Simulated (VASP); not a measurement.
## WS2: single point with r2SCAN

The system is WS2.

```xyz
6
Lattice="3.1180 0.0000 0.0000 -1.5590 2.7003 0.0000 0.0000 0.0000 13.1891" Properties=species:S:1:pos:R:3 pbc="T T T"
W     0.0000    1.8002    3.2973
W     1.5590    0.9001    9.8919
S     0.0000    1.8002    8.3102
S     1.5590    0.9001    1.7156
S     0.0000    1.8002   11.4735
S     1.5590    0.9001    4.8790
```

This cell differs from its parent crystal: biaxial strain in the a-b plane: -2.0 %, then relaxed in part.

```yaml
Program: VASP 6.6.1
Task: single point
Functional: r2SCAN
Potentials_or_basis: VASP PAW PBE potentials, release 64 (W_sv, S)
Cutoff: 520 eV
k_mesh: 12 × 12 × 2
Occupations: gaussian, width 0.02 eV
Spin: no spin polarisation
```

The pressure is 4.4 GPa, the largest force is 0.025 eV/Å and the band gap on the k mesh is 1.49 eV (least direct gap 2.18 eV).

Forces in eV/Å, atoms in the order of the input:
```
W    0.000  0.000  0.000
W    0.000  0.000  0.000
S    0.000  0.000 -0.025
S    0.000  0.000 -0.025
S    0.000  0.000  0.025
S    0.000  0.000  0.025
```

Stress tensor (GPa, compression positive):
```
6.52 0.00 0.00
0.00 6.52 0.00
0.00 0.00 0.15
```

Levels at points of the mesh, in eV from the valence-band top:
| k point | band 22 | band 23 | band 24 | band 25 | band 26 | band 27 | band 28 | band 29 | band 30 | band 31 |
| --- | --- | --- | --- | --- | --- | --- | --- | --- | --- | --- |
| (0.00, 0.00, 0.00) | -1.89 | -1.87 | -1.87 | -0.98 | 0.00 | 2.95 | 2.95 | 2.95 | 2.95 | 2.99 |
| (0.50, 0.00, 0.00) | -2.73 | -1.58 | -1.49 | -1.39 | -1.33 | 3.01 | 3.03 | 3.23 | 3.47 | 3.88 |
| (0.00, 0.00, 0.50) | -1.88 | -1.88 | -1.88 | -0.34 | -0.34 | 2.95 | 2.95 | 2.95 | 2.95 | 3.03 |
| (0.50, 0.00, 0.50) | -2.78 | -1.53 | -1.53 | -1.36 | -1.36 | 3.02 | 3.02 | 3.36 | 3.36 | 4.12 |

Run time: 3.5 min on 1 thread of Intel(R) Xeon(R) 6975P-C (Granite Rapids), on a shared host, peak memory 0.31 GiB.

Caveat: the cell differs from its parent crystal (biaxial strain in the a-b plane: -2.0 %, then relaxed in part); the stress differs along the axes, from 0 to 7 GPa; the PAW data sets were made with another functional, which shifts forces and pressure a little; spin-orbit coupling is left out, which moves the levels of the heavy elements. A k mesh can miss the band edges.
